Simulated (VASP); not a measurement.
# Mn (P6/mmm) in VASP: a series of runs

Mn is run at these levels: PBEsol; tasks: relaxation of cell and atoms, single point.

Everything below comes from runs of VASP 6.6.1. Logs are shortened: lines on timing, memory, paths and dates and some standing lists are left out, and cuts for length are marked.

### Step 1. The cell of the first run

The structure is hexagonal, space group P6/mmm (No. 191). Conventional cell: a = 3.616 Å, b = 3.616 Å, c = 2.353 Å, α = 90.00°, β = 90.00°, γ = 120.00°. Within 2.8 Å of Mn (site symmetry -6m2) lie 5 Mn at 2.09 to 2.35 Å.

### Step 2. Relaxation of cell and atoms, PBEsol

Contents of INCAR:

```
SYSTEM = Mn
ALGO = Normal
EDIFF = 1E-6
EDIFFG = -0.01
ENCUT = 600
GGA = PS
IBRION = 2
ISIF = 3
ISMEAR = 0
LASPH = .True.
LCHARG = .False.
LREAL = .False.
LWAVE = .False.
NELM = 100
NSW = 100
PREC = Accurate
SIGMA = 0.1
```

Contents of KPOINTS:

```
k-points
0
Gamma
  18 18 24
  0 0 0
```

Contents of POSCAR:

```
Mn
1.0
    3.6155022466      0.0000000000      0.0000000000
   -1.8077511233      3.1311167930      0.0000000000
    0.0000000000      0.0000000000      2.3527693231
Mn
2
Direct
    0.3333333333      0.6666666667      0.0000000000
    0.6666666667      0.3333333333      0.0000000000
```

Potentials or basis: VASP PAW PBE potentials, release 64 (Mn_pv).

On the command line:

```sh
cat potpaw_PBE.64/Mn_pv/POTCAR > POTCAR
mpirun -np 1 vasp_std > vasp.out
```

OUTCAR:

```text
SYSTEM = Mn
   EDIFF = 1E-6
   EDIFFG = -0.01
   ENCUT = 600
   GGA = PS
   IBRION = 2
   ISIF = 3
   ISMEAR = 0
   LASPH = .True.
   LREAL = .False.
   NELM = 100
   NSW = 100
   PREC = Accurate

 ion  position               nearest neighbor table
   1  0.333  0.667  0.000-   2 2.09   2 2.09   2 2.09   2 3.15   2 3.15   2 3.15   2 3.15   2 3.15
                             2 3.15
   2  0.667  0.333  0.000-   1 2.09   1 2.09   1 2.09   1 3.15   1 3.15   1 3.15   1 3.15   1 3.15
                             1 3.15

  LATTYP: Found a hexagonal cell.
 ALAT       =     3.6155022466
 C/A-ratio  =     0.6507448102

  Lattice vectors:

 A1 = (   3.6155022466,   0.0000000000,   0.0000000000)
 A2 = (  -1.8077511233,   3.1311167930,   0.0000000000)
 A3 = (   0.0000000000,   0.0000000000,   2.3527693231)

Analysis of symmetry for initial positions (statically):
=====================================================================
 Subroutine PRICEL returns:
 Original cell was already a primitive cell.

 Routine SETGRP: Setting up the symmetry group for a
 hexagonal supercell.

 Subroutine GETGRP returns: Found 24 space group operations
 (whereof 24 operations were pure point group operations)
 out of a pool of 24 trial point group operations.

The static configuration has the point symmetry D_6h.

Analysis of symmetry for dynamics (positions and initial velocities):
=====================================================================
 Subroutine PRICEL returns:
 Original cell was already a primitive cell.

 Routine SETGRP: Setting up the symmetry group for a
 hexagonal supercell.

 Subroutine GETGRP returns: Found 24 space group operations
 (whereof 24 operations were pure point group operations)
 out of a pool of 24 trial point group operations.

The dynamic configuration has the point symmetry D_6h.

 Subroutine INISYM returns: Found 24 space group operations
 (whereof 24 operations are pure point group operations),
 and found     1 'primitive' translations

----------------------------------------------------------------------------------------

                                     Primitive cell

  volume of cell :      26.6347

  direct lattice vectors                    reciprocal lattice vectors
     3.615502247  0.000000000  0.000000000     0.276586746  0.159687432  0.000000000
    -1.807751123  3.131116793  0.000000000     0.000000000  0.319374864  0.000000000
     0.000000000  0.000000000  2.352769323     0.000000000  0.000000000  0.425031043

  length of vectors
     3.615502247  3.615502247  2.352769323     0.319374864  0.319374864  0.425031043

  position of ions in fractional coordinates (direct lattice)
     0.333333333  0.666666667  0.000000000
     0.666666667  0.333333333  0.000000000

  ion indices of the primitive-cell ions
   primitive index   ion index
                 1           1
                 2           2

----------------------------------------------------------------------------------------

 KPOINTS: k-points

Automatic generation of k-mesh.
 Grid dimensions read from file:
 generate k-points for:   18   18   24

 Generating k-lattice:

  Cartesian coordinates                     Fractional coordinates (reciprocal lattice)
     0.015365930  0.008871524  0.000000000     0.055555556 -0.000000000  0.000000000
     0.000000000  0.017743048  0.000000000     0.000000000  0.055555556  0.000000000
     0.000000000  0.000000000  0.017709627     0.000000000  0.000000000  0.041666667

  Length of vectors
     0.017743048  0.017743048  0.017709627

  Shift w.r.t. Gamma in fractional coordinates (k-lattice)
     0.000000000  0.000000000  0.000000000

 Subroutine IBZKPT returns following result:
 ===========================================

 Found    481 irreducible k-points:

 Following reciprocal coordinates:
            Coordinates               Weight
  0.000000  0.000000  0.000000      1.000000
  0.055556  0.000000  0.000000      6.000000
  0.111111  0.000000  0.000000      6.000000
  0.166667  0.000000  0.000000      6.000000
  0.222222  0.000000  0.000000      6.000000
  0.277778  0.000000  0.000000      6.000000
[... 16 lines left out ...]
  0.333333  0.111111  0.000000     12.000000
  0.388889  0.111111  0.000000     12.000000
 [... further k-points ...]
   k-points           NKPTS =    481   k-points in BZ     NKDIM =    481   number of bands    NBANDS=     17
   number of dos      NEDOS =    301   number of ions     NIONS =      2
   total plane-waves  NPLWV =  18000
   dimension x,y,z NGX =    30 NGY =   30 NGZ =   20
   dimension x,y,z NGXF=    60 NGYF=   60 NGZF=   40
   ions per type =               2
   NGX,Y,Z   is equivalent  to a cutoff of  13.79, 13.79, 14.13 a.u.
   NGXF,Y,Z  is equivalent  to a cutoff of  27.59, 27.59, 28.26 a.u.
 SYSTEM =  Mn
   PREC   = accura    normal or accurate (medium, high low for compatibility)
   ISTART =      0    job   : 0-new  1-cont  2-samecut
   ICHARG =      2    charge: 1-file 2-atom 10-const
   ISPIN  =      1    spin polarized calculation?
   LNONCOLLINEAR =      F non collinear calculations
   LSORBIT =      F    spin-orbit coupling
   LASPH  =      T    aspherical Exc in radial PAW
   ENCUT  =  600.0 eV  44.10 Ry    6.64 a.u.   7.22  7.22  4.70*2*pi/ulx,y,z
   NELM   =    100;   NELMIN=  2; NELMDL= -5     # of ELM steps
   EDIFF  = 0.1E-05   stopping-criterion for ELM
   LREAL  =      F    real-space projection
   EDIFFG = -.1E-01   stopping-criterion for IOM
   NSW    =    100    number of steps for IOM
   IBRION =      2    ionic relax: 0-MD 1-quasi-New 2-CG
   NFREE  =      1    steps in history (QN), initial steepest desc. (CG)
   ISIF   =      3    stress and relaxation
   ISYM   =      2    0-nonsym 1-usesym 2-fastsym
   POTIM  = 0.5000    time-step for ionic-motion
   TEBEG  =    0.0;   TEEND  =   0.0 temperature during run
   PSTRESS=    0.0 pullay stress
   NELECT =      26.0000    total number of electrons
   NUPDOWN=      -1.0000    fix difference up-down
   EMIN   =  10.00;   EMAX   =-10.00  energy-range for DOS
   EFERMI =   0.00;   METHOD = LEGACY
   ISMEAR =     0;   SIGMA  =   0.10  broadening in eV -4-tet -1-fermi 0-gaus
   EFERMI_NEDOS =   21; number of points for ismear=-14 and -15
   IALGO  =     38    algorithm
   IMIX   =      4    mixing-type and parameters
     AMIX     =   0.40;   BMIX     =  1.00
     AMIX_MAG =   1.60;   BMIX_MAG =  1.00
  volume/ion in A,a.u.               =      13.32        89.87
  Fermi-wavevector in a.u.,A,eV,Ry     =   1.623991  3.068897 35.883267  2.637346
  Thomas-Fermi vector in A             =   2.717350
   LORBIT       =      0    0 simple, 1 ext, 2 COOP (PROOUT), +10 PAW based schemes
   GGA     = PS    functional components
   LHFCALC =     F    Hartree Fock is set to
   AEXX    =    0.0000 exact exchange contribution
   IVDW    =     0    specifies the selected vdW correction
   LEPSILON=     F    determine dielectric tensor
   LRPA    =     F    only Hartree local field effects (RPA)
 conjugate gradient relaxation of ions
 non-spin polarized calculation
 Gauss-broadening in eV      SIGMA  =   0.10
  energy-cutoff  :      600.00
  volume of cell :       26.63
 maximum number of plane-waves:       915
 NGX is ok and might be reduce to    30

--------------------------------------- Ionic step        1  -------------------------------------------

 number of electron      26.0000025 magnetization

 Free energy of the ion-electron system (eV)
  ---------------------------------------------------
  ext. energy  EPLUGINS =         0.00000000
  ---------------------------------------------------
  free energy    TOTEN  =       -17.22796493 eV

  energy without entropy =      -17.21346536  energy(sigma->0) =      -17.22071515

------------------------ aborting loop because EDIFF is reached ----------------------------------------

  FORCE on cell =-STRESS in cart. coord.  units (eV):
  Direction    XX          YY          ZZ          XY          YZ          ZX
  --------------------------------------------------------------------------------------
  -------------------------------------------------------------------------------------
  Total        0.1087183      0.1087183      0.1457542      0.0000000     -0.0000000      0.0000000
  in kB        6.5398203      6.5398203      8.7676719      0.0000000     -0.0000000      0.0000000
  external PRESSURE =       7.2824375 kB  Pullay stress =       0.0000000 kB
[... 57 lines left out ...]
  energy  without entropy=      -17.2132306657  energy(sigma->0) =      -17.22052345

--------------------------------------- Ionic step        3  -------------------------------------------

 number of electron      26.0000028 magnetization

 Free energy of the ion-electron system (eV)
  ---------------------------------------------------
  ext. energy  EPLUGINS =         0.00000000
  ---------------------------------------------------
  free energy    TOTEN  =       -17.22820271 eV

  energy without entropy =      -17.21366553  energy(sigma->0) =      -17.22093412

 E-fermi :   7.7484     XC(G=0): -12.5737

 val. band max:        7.7474102715   @ k =   0.2778   0.2222   0.1250
 cond. band min:       7.7495670557   @ k =   0.3333   0.0556   0.2917
 fundamental gap:      0.0021567842
 Fermi energy:         7.7483900455

 k-point     1 :       0.0000    0.0000    0.0000
  band No.  band energies     occupation
      1     -40.8174      2.00000
      2     -40.8174      2.00000
      3     -40.0053      2.00000
      4     -39.7239      2.00000
      5     -39.6524      2.00000
      6     -39.6524      2.00000
[... 9 lines left out ...]
     16       9.3024      0.00000
     17       9.3024      0.00000
[... 443 lines left out ...]
      1     -40.9365      2.00000
      2     -40.5126      2.00000
      3     -39.9685      2.00000
      4     -39.9119      2.00000
      5     -39.8182      2.00000
      6     -39.5250      2.00000
[... 9 lines left out ...]
     16       8.9790      0.00000
     17       9.6062      0.00000

 [... further k-points ...]
[... 5 lines left out ...]
  --------------------------------------------------------------------------------------
  -------------------------------------------------------------------------------------
  Total       -0.0114184     -0.0114184      0.0145766      0.0000000      0.0000000      0.0000000
  in kB       -0.6842430     -0.6842430      0.8734996      0.0000000      0.0000000      0.0000000
  external PRESSURE =      -0.1649955 kB  Pullay stress =       0.0000000 kB
[... 17 lines left out ...]
  FREE ENERGIE OF THE ION-ELECTRON SYSTEM (eV)
  ---------------------------------------------------
  free  energy   TOTEN  =       -17.2282027060 eV

  energy  without entropy=      -17.2136655332  energy(sigma->0) =      -17.22093412

 reached required accuracy - stopping structural energy minimisation
```

It took 5.4 min on 1 thread of Intel Xeon Platinum 8488C (Sapphire Rapids), shared host; peak memory 0.33 GiB.

What came out:

| Item | Value |
| --- | --- |
| Free energy | -17.2282 eV |
| Relaxed volume | 13.37 Å³/atom |
| Relaxed cell | a = 3.620 Å, b = 3.620 Å, c = 2.356 Å, α = 90.00°, β = 90.00°, γ = 120.00° |
| Space group after relaxing (to 0.05 Å) | P6/mmm (No. 191) |
| Energy gained by relaxing | 0.1 meV/atom |
| Ionic steps | 3 |
| Pressure after relaxing | 0.0 GPa |
| Band gap on the k mesh | zero (band 13 reaches 8.64 eV, above the bottom of band 14 at 6.86 eV) |

Step by step:
| step | energy change (eV) | largest force (eV/Å) | pressure (GPa) | volume (Å³) |
| --- | --- | --- | --- | --- |
| 1 | 0.0000 | 0.0000 | 0.73 | 26.63 |
| 2 | 0.0001 | 0.0000 | -0.92 | 26.87 |
| 3 | -0.0002 | 0.0000 | -0.02 | 26.74 |

Final structure:
```
Mn
1.0
     3.61963    0.00000    0.00000
    -1.80982    3.13470    0.00000
     0.00000    0.00000    2.35637
Mn
2
Direct
  0.33333 0.66667 0.00000
  0.66667 0.33333 0.00000
```

Levels at points of the mesh, in eV from the Fermi level:
| k point | band 11 | band 12 | band 13 | band 14 | band 15 | band 16 |
| --- | --- | --- | --- | --- | --- | --- |
| (0.00, 0.00, 0.00) | -1.71 | -1.49 | -1.49 | -0.31 | -0.31 | 1.55 |
| (0.50, 0.00, 0.00) | -2.51 | -1.58 | -0.56 | -0.05 | 1.10 | 1.45 |
| (0.00, 0.00, 0.50) | -0.85 | -0.78 | -0.72 | -0.72 | -0.35 | -0.35 |
| (0.50, 0.00, 0.50) | -1.97 | -1.52 | 0.45 | 1.13 | 1.77 | 2.63 |

Caveat: the PAW data sets were made with another functional, which shifts forces and pressure a little; the run has no spin polarisation. Spin polarisation is off, so any magnetic state and its effect on volume and gap are missing.

### Step 3. Single point, PBEsol, collinear spin, ferromagnetic start

This run uses another cell than the first one: it holds 1 atom, not 2.

Contents of INCAR:

```
SYSTEM = Mn
PREC     = Accurate       ! precision mode
ENCUT    = 600            ! plane-wave cutoff, eV
EDIFF    = 1E-6           ! SCF threshold, eV
ISMEAR   = 0              ! smearing method
SIGMA    = 0.1            ! smearing width, eV
LREAL    = .False.        ! projectors in reciprocal space
LASPH    = .True.         ! aspherical terms in the spheres
NELM     = 200            ! most SCF steps
ALGO     = Normal         ! electronic algorithm
ISIF     = 2              ! what is computed and relaxed
LWAVE    = .False.        ! write WAVECAR
LCHARG   = .True.         ! write CHGCAR
ISPIN    = 2              ! spin polarisation
MAGMOM   = 2.06           ! initial moments
LORBIT   = 11             ! projections on sites
LMAXMIX  = 4              ! l up to which the mixer works
GGA      = PS             ! functional
LELF     = .True.         ! ELF
LVHAR    = .True.       
NBANDS   = 18             ! bands
GGA_COMPAT= .False.
```

Contents of KPOINTS:

```
regular mesh
0
Gamma
  9 9 8
  0 0 0
```

Contents of POSCAR:

```
Mn
1.0
    2.4509073916      0.0000000000      0.0000000000
   -1.2254536958      2.1225480635      0.0000000000
    0.0000000000      0.0000000000      2.1060782480
Mn
1
Direct
    0.0000000000      0.0000000000      0.0000000000
```

Potentials or basis: VASP PAW PBE potentials, release 64 (Mn_sv).

On the command line:

```sh
cat potpaw_PBE.64/Mn_sv/POTCAR > POTCAR
mpirun -np 1 vasp_std > vasp.out
```

It took 38 s on 1 thread of AMD EPYC 7R43 (Zen 3), shared host; peak memory 0.11 GiB.

The run converged. Its results:

| Item | Value |
| --- | --- |
| Free energy | -9.2297 eV |
| Pressure | -3.2 GPa |
| Net moment | 0.00 μB per cell |
| Valence electrons inside the program's atomic spheres | Mn 13.14 |

Stress tensor (GPa, compression positive):
```
-3.11  0.00  0.00
 0.00 -3.11  0.00
 0.00  0.00 -3.41
```

Levels at points of the mesh, in eV from the Fermi level:
Spin up:
```csv
k point,band 4,band 5,band 6,band 7,band 8,band 9,band 10,band 11,band 12,band 13
"(0.00, 0.00, 0.00)",-47.21,-8.44,-4.13,-1.31,-1.31,2.07,2.07,19.85,24.56,26.03
"(0.00, 0.00, 0.50)",-47.42,-3.26,-0.76,-0.76,-0.48,-0.48,-0.32,8.75,26.20,27.74
```
Spin down:
```tsv
k point	band 4	band 5	band 6	band 7	band 8	band 9	band 10	band 11	band 12	band 13
(0.00, 0.00, 0.00)	-47.22	-8.44	-4.13	-1.31	-1.31	2.07	2.07	19.85	24.56	26.03
(0.00, 0.00, 0.50)	-47.43	-3.26	-0.76	-0.76	-0.48	-0.48	-0.32	8.75	26.20	27.74
```

Caveat: the k points lie up to 0.37 Å⁻¹ apart; the starting moments collapsed, and a magnetic state may lie lower; the PAW data sets were made with another functional, which shifts forces and pressure a little.

### Step 4. Single point, PBEsol

This run uses another cell than the first one: it holds 1 atom, not 2.

Contents of INCAR:

```
PREC = Accurate
ENCUT = 600
EDIFF = 1E-6
ISMEAR = 0
SIGMA = 0.1
LREAL = F
LASPH = T
NELM = 120
ALGO = Normal
ISIF = 2
LWAVE = F
LCHARG = F
GGA = PS
NBANDS = 14
GGA_COMPAT = F
```

Contents of KPOINTS:

```
regular mesh
0
Gamma
  27 27 26
```

Contents of POSCAR:

```
Mn
1.0
    2.4514983706      0.0000000000      0.0000000000
   -1.2257491853      2.1230598662      0.0000000000
    0.0000000000      0.0000000000      2.1025066580
Mn
1
Direct
    0.0000000000      0.0000000000      0.0000000000
```

On the command line:

```sh
cat potpaw_PBE.64/Mn_sv/POTCAR > POTCAR
mpirun -np 1 vasp_std > vasp.out
```

Run time: 2.3 min. Hardware: 1 thread of Intel Xeon Platinum 8488C (Sapphire Rapids), shared host; peak memory 0.28 GiB.

The run converged. Its results:

| Item | Value |
| --- | --- |
| Free energy | -9.2186 eV |
| Pressure | -3.0 GPa |

Levels at points of the mesh, in eV from the Fermi level:
```tsv
k point	band 4	band 5	band 6	band 7	band 8	band 9	band 10	band 11
(0.00, 0.00, 0.00)	-47.30	-8.50	-4.23	-1.34	-1.34	2.02	2.02	19.79
(0.00, 0.00, 0.50)	-47.45	-3.30	-0.85	-0.85	-0.49	-0.49	-0.36	8.73
```

Caveat: the PAW data sets were made with another functional, which shifts forces and pressure a little; the run has no spin polarisation.
